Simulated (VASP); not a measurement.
# GaN in VASP: single point with PBE

Aim: the single point of GaN with PBE.

Everything below comes from runs of VASP 6.6.1. Logs are shortened: lines on timing, memory, paths and dates and some standing lists are left out, and cuts for length are marked.

**1. The cell of the first run**

The cell holds a slab with vacuum, 8 atoms: a = 6.308 Å, b = 6.308 Å, c = 21.060 Å, α = 90.00°, β = 90.00°, γ = 120.00°.

**2. Single point, PBE**

INCAR reads:

```
PREC     = Accurate       # precision mode
ENCUT    = 520            # plane-wave cutoff, eV
EDIFF    = 1E-6           # SCF threshold, eV
ISMEAR   = 0              # smearing method
SIGMA    = 0.04           # smearing width, eV
LREAL    = False          # projectors in reciprocal space
LASPH    = True           # aspherical terms in the spheres
NELM     = 120            # most SCF steps
ALGO     = Normal         # electronic algorithm
ISIF     = 2              # what is computed and relaxed
LWAVE    = False          # write WAVECAR
LCHARG   = False          # write CHGCAR
LDIPOL   = True         
IDIPOL   = 3            
DIPOL    = 0.5 0.5 0.653
GGA      = PE             # functional
NBANDS   = 46             # bands
GGA_COMPAT= False        
NELMDL   = -8
```

KPOINTS reads:

```
Automatic mesh
0
Gamma
  6 6 1
```

POSCAR reads:

```
GaN
1.0
    0.0000000295      6.3082448569      0.0000000000
   -5.4631003141     -3.1541224029      0.0000000000
    0.0000000000      0.0000000000     21.0600000000
Ga N
4 4
Direct
    0.1666666667      0.3333333333      0.6522359865
    0.1657346507      0.8328482654      0.6522250801
    0.6661945189      0.3333195572      0.6528666073
    0.6661793118      0.8337774912      0.6522341837
    0.3328579335      0.1661949746      0.6532766370
    0.3328585724      0.6666525320      0.6509787005
    0.8333189660      0.1671075529      0.6532837194
    0.8324052496      0.6666568131      0.6532776463
```

Potentials or basis: VASP PAW PBE potentials, release 64 (Ga_d, N).

Command:

```bash
> cat potpaw_PBE.64/Ga_d/POTCAR potpaw_PBE.64/N/POTCAR > POTCAR
> mpirun -np 1 vasp_std > vasp.out
```

OUTCAR:

```text
PREC = Accurate
   ENCUT = 520
   EDIFF = 1E-6
   ISMEAR = 0
   LREAL = False
   LASPH = True
   NELM = 120
   ISIF = 2
   GGA = PE
   NELMDL = -8

 ion  position               nearest neighbor table
   1  0.167  0.333  0.652-   5 1.82   6 1.82   7 1.82
   2  0.166  0.833  0.652-   8 1.82   6 1.82   5 1.82
   3  0.666  0.333  0.653-   7 1.82   5 1.82   8 1.82
   4  0.666  0.834  0.652-   7 1.82   6 1.82   8 1.82
   5  0.333  0.166  0.653-   3 1.82   1 1.82   2 1.82
   6  0.333  0.667  0.651-   2 1.82   1 1.82   4 1.82
   7  0.833  0.167  0.653-   3 1.82   4 1.82   1 1.82
   8  0.832  0.667  0.653-   3 1.82   2 1.82   4 1.82

  LATTYP: Found a hexagonal cell.
 ALAT       =     6.3082448569
 C/A-ratio  =     3.3384880387

  Lattice vectors:

 A1 = (   0.0000000295,   6.3082448569,   0.0000000000)
 A2 = (  -5.4631003141,  -3.1541224029,   0.0000000000)
 A3 = (   0.0000000000,   0.0000000000,  21.0600000000)

Analysis of symmetry for initial positions (statically):
=====================================================================
 Subroutine PRICEL returns:
 Original cell was already a primitive cell.

 Routine SETGRP: Setting up the symmetry group for a
 hexagonal supercell.

 Subroutine GETGRP returns: Found  1 space group operations
 (whereof  1 operations were pure point group operations)
 out of a pool of 24 trial point group operations.

The static configuration has the point symmetry C_1 .

Analysis of symmetry for dynamics (positions and initial velocities):
=====================================================================
 Subroutine PRICEL returns:
 Original cell was already a primitive cell.

 Routine SETGRP: Setting up the symmetry group for a
 hexagonal supercell.

 Subroutine GETGRP returns: Found  1 space group operations
 (whereof  1 operations were pure point group operations)
 out of a pool of 24 trial point group operations.

The dynamic configuration has the point symmetry C_1 .

 Subroutine INISYM returns: Found  1 space group operations
 (whereof  1 operations are pure point group operations),
 and found     1 'primitive' translations

----------------------------------------------------------------------------------------

                                     Primitive cell

  volume of cell :     725.7818

  direct lattice vectors                    reciprocal lattice vectors
[... 104 lines left out ...]
   PSTRESS=    0.0 pullay stress
   NELECT =      72.0000    total number of electrons
   NUPDOWN=      -1.0000    fix difference up-down
   EMIN   =  10.00;   EMAX   =-10.00  energy-range for DOS
   EFERMI =   0.00;   METHOD = LEGACY
   ISMEAR =     0;   SIGMA  =   0.04  broadening in eV -4-tet -1-fermi 0-gaus
   EFERMI_NEDOS =   21; number of points for ismear=-14 and -15
   IALGO  =     38    algorithm
   IMIX   =      4    mixing-type and parameters
     AMIX     =   0.40;   BMIX     =  1.00
     AMIX_MAG =   1.60;   BMIX_MAG =  1.00
  volume/ion in A,a.u.               =      90.72       612.23
  Fermi-wavevector in a.u.,A,eV,Ry     =   0.757851  1.432130  7.814338  0.574338
  Thomas-Fermi vector in A             =   1.856290
   LORBIT       =      0    0 simple, 1 ext, 2 COOP (PROOUT), +10 PAW based schemes
   GGA     = PE    functional components
   LHFCALC =     F    Hartree Fock is set to
   AEXX    =    0.0000 exact exchange contribution
   IVDW    =     0    specifies the selected vdW correction
   LEPSILON=     F    determine dielectric tensor
   LRPA    =     F    only Hartree local field effects (RPA)
 non-spin polarized calculation
 Gauss-broadening in eV      SIGMA  =   0.04
  energy-cutoff  :      520.00
  volume of cell :      725.78
 maximum number of plane-waves:     19580
   NGX = 23   NGY = 23   NGZ = 79

 dipolmoment           0.000000      0.000000     -0.000004 electrons x Angstroem

 number of electron      72.0000026 magnetization

 dipolmoment           0.000000      0.000000      0.007809 electrons x Angstroem

 Free energy of the ion-electron system (eV)
  ---------------------------------------------------
  ext. energy  EPLUGINS =         0.00000000
  ---------------------------------------------------
  free energy    TOTEN  =       -45.67540644 eV

  energy without entropy =      -45.67540644  energy(sigma->0) =      -45.67540644

 E-fermi :  -3.7937     XC(G=0):  -2.1076

 val. band max:       -3.9986284291   @ k =   0.3333   0.3333   0.0000
 cond. band min:      -1.5339075616   @ k =   0.0000   0.0000   0.0000
 fundamental gap:      2.4647208675
 Fermi energy:        -3.7936697036

 k-point     1 :       0.0000    0.0000    0.0000
  band No.  band energies     occupation
      1     -19.4821      2.00000
      2     -18.7456      2.00000
      3     -18.7451      2.00000
      4     -18.7451      2.00000
      5     -17.3005      2.00000
      6     -17.3005      2.00000
[... 969 lines left out ...]
     45       2.9414      0.00000
     46       2.9415      0.00000

------------------------ aborting loop because EDIFF is reached ----------------------------------------

 vacuum level on the upper side and lower side of the slab       (xc-potential included)        -0.097        -0.138

  FORCE on cell =-STRESS in cart. coord.  units (eV):
  Direction    XX          YY          ZZ          XY          YZ          ZX
  --------------------------------------------------------------------------------------
  -------------------------------------------------------------------------------------
  Total        8.1068583      8.1072561     -0.0583622      0.0001952      0.0003526     -0.0000012
  in kB       17.8960458     17.8969238     -0.1288357      0.0004310      0.0007784     -0.0000026
  external PRESSURE =      11.8880446 kB  Pullay stress =       0.0000000 kB

 VOLUME and BASIS-vectors are now :
 -----------------------------------------------------------------------------
  energy-cutoff  :      520.00
  volume of cell :      725.78
      direct lattice vectors                 reciprocal lattice vectors
     0.000000029  6.308244857  0.000000000    -0.091523122  0.158522699  0.000000000
    -5.463100314 -3.154122403  0.000000000    -0.183046246  0.000000001  0.000000000
     0.000000000  0.000000000 21.060000000     0.000000000  0.000000000  0.047483381

 POSITION                                       TOTAL-FORCE (eV/Angst)
 -----------------------------------------------------------------------------------
     -1.82103      0.00000     13.73609         0.002153     -0.005416      0.022743
     -4.54993     -1.58141     13.73586        -0.005739      0.001022      0.023541
     -1.82096      3.15119     13.74937        -0.000062      0.000235      0.011734
     -4.55501      1.57259     13.73605         0.003593      0.004517      0.022907
     -0.90794      1.57555     13.75801        -0.010094     -0.007937     -0.023315
     -3.64199     -0.00295     13.70961        -0.000067      0.000008     -0.011038
     -0.91293      4.72970     13.75816         0.011819     -0.004962     -0.023223
     -3.64201      3.14830     13.75803        -0.001603      0.012533     -0.023349
 -----------------------------------------------------------------------------------
    total drift:                               -0.000028      0.001660     -0.003544

  FREE ENERGIE OF THE ION-ELECTRON SYSTEM (eV)
  ---------------------------------------------------
  free  energy   TOTEN  =       -45.6754064436 eV

  energy  without entropy=      -45.6754064436  energy(sigma->0) =      -45.67540644

 vacuum level on the upper side and lower side of the slab         1.202         1.160
```

stdout:

```text
POSCAR found type information on POSCAR GaN
 POSCAR found :  2 types and       8 ions
 scaLAPACK will be used
 LDA part: xc-table for (Slater+PW92), standard interpolation
 POSCAR, INCAR and KPOINTS ok, starting setup
 FFT: planning ... GRIDC
 FFT: planning ... GRID_SOFT
 FFT: planning ... GRID
 WAVECAR not read
 entering main loop
```

Run time: 52 min. Hardware: 1 thread of Intel Xeon 8259CL, shared host; peak memory 1.1 GiB.

Results:

| Quantity | Value |
| --- | --- |
| Free energy | -45.6754 eV |
| Largest force | 0.027 eV/Å |
| Band gap on the k mesh | 2.46 eV |

Forces in eV/Å, atoms in the order of the input:
```
Ga   0.002 -0.005  0.023
Ga  -0.006  0.001  0.024
Ga   0.000  0.000  0.012
Ga   0.004  0.005  0.023
N   -0.010 -0.008 -0.023
N    0.000  0.000 -0.011
N    0.012 -0.005 -0.023
N   -0.002  0.013 -0.023
```

Levels at points of the mesh, in eV from the valence-band top:
```tsv
k point	band 33	band 34	band 35	band 36	band 37	band 38	band 39	band 40
(0.00, 0.00, 0.00)	-0.36	-0.36	-0.17	-0.17	2.46	4.78	4.87	4.88
(0.50, 0.00, 0.00)	-1.21	-1.21	-0.43	-0.43	4.39	4.39	5.28	5.29
(0.00, 0.50, 0.00)	-1.21	-1.21	-0.43	-0.43	4.39	4.39	5.28	5.29
(0.50, 0.50, 0.00)	-1.21	-1.21	-0.43	-0.43	4.39	4.39	5.28	5.29
```
